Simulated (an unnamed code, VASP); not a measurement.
**Two plane-wave programs on Zn4SnN**

```
Zn Sn N
1.0
     2.73642   -6.09203    0.00000
     2.73642    6.09203    0.00000
     0.00000    0.00000    3.07606
Zn Sn N
4 1 1
Direct
  0.38790 0.61210 0.00000
  0.61210 0.38790 0.00000
  0.50000 0.00000 0.50000
  0.00000 0.50000 0.50000
  0.00000 0.00000 0.00000
  0.50000 0.50000 0.50000
```

Change from the starting cell: species swapped into the LaSiNi4 type (Cmmm, No. 65).

Alike in both runs: functional PBE; k mesh 4 × 4 × 6; occupations gaussian, width 0.1 eV; no spin polarisation.

The unnamed code relaxed the structure, and its values are those at the end. VASP's run is a single point on that final structure, the one shown.

```csv
,VASP,unnamed code
version,VASP 6.6.1,unnamed code
potentials or method,"VASP PAW PBE potentials, release 64 (Zn, Sn_d, N)","scalar-relativistic, plane waves, PAW"
plane-wave cutoff (eV),520,420
valence electrons in the cell,67,67
```

|  | VASP | unnamed code | unnamed code less VASP |
| --- | --- | --- | --- |
| gap on the k mesh at the Fermi level (eV) | none | none | - |
| pressure (GPa) | 0.4 | 0.1 | -0.29 |
| rms of the force components (eV/Å) | 0.014 | 0.002 | -0.0125 |

A gap of «none» marks a metal or a gap that the smearing closes.

Time and hardware:

|  | unnamed code | VASP |
| --- | --- | --- |
| wall time | 52 s | not given |
| run on | 1 thread | 1 core |
| processor | Intel Xeon at 2.7 GHz | Intel Xeon 6975P-C (Granite Rapids) |
| launch command | `dft run input.yaml --threads 1 --pin off --max-ram 2560MiB --backend cpu --events-out ev --progress --plain --runs-dir out` | `mpirun -np 1 vasp_std > vasp.out` |

Each run was timed once on a shared host, so it is rough. The unnamed code's time covers its whole relaxation, of 5 steps. The unnamed code was a development build.
